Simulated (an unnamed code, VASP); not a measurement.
## Two plane-wave programs on MoS2

```
S Mo
1.0
     3.20275    0.00000    0.00000
    -1.60138    2.77366    0.00000
     0.00000    0.00000   24.52000
S Mo
2 1
Cartesian
  1.6014 0.9246 7.2531
  1.6014 0.9246 10.3456
  0.0000 1.8491 8.7992
```

Alike in both runs: task single point; functional r2SCAN; dispersion rVV10; k mesh 12 × 12 × 1; occupations gaussian, width 0.04 eV; no spin polarisation.

```csv
,VASP,unnamed code
version,VASP 6.6.1,unnamed code
potentials or method,"VASP PAW PBE potentials, release 64 (S, Mo_sv)","scalar-relativistic, plane waves, PAW"
plane-wave cutoff (eV),440,500
valence electrons in the cell,26,26
```

```csv
,VASP,unnamed code,unnamed code less VASP
gap on the k mesh at the Fermi level (eV),1.55,1.53,-0.014
least direct gap on the mesh (eV),1.71,1.70,-0.008
rms of the force components (eV/Å),0.005,0.002,-0.0023
```

VASP's potentials were made for PBE, not for r2SCAN.

Time and hardware:

- unnamed code: 12 s of wall time on 2 threads of an Intel Xeon 6975P-C (Granite Rapids), started by `dft run input.yaml --threads 2 --pin off --max-ram 5120MiB --backend cpu --events-out ev --progress --plain --runs-dir out`.

Each run was timed once on a host shared with other jobs, which can slow it. A run may also have computed things that aren't shown. The unnamed code was a development build. These times show the scale of the cost.
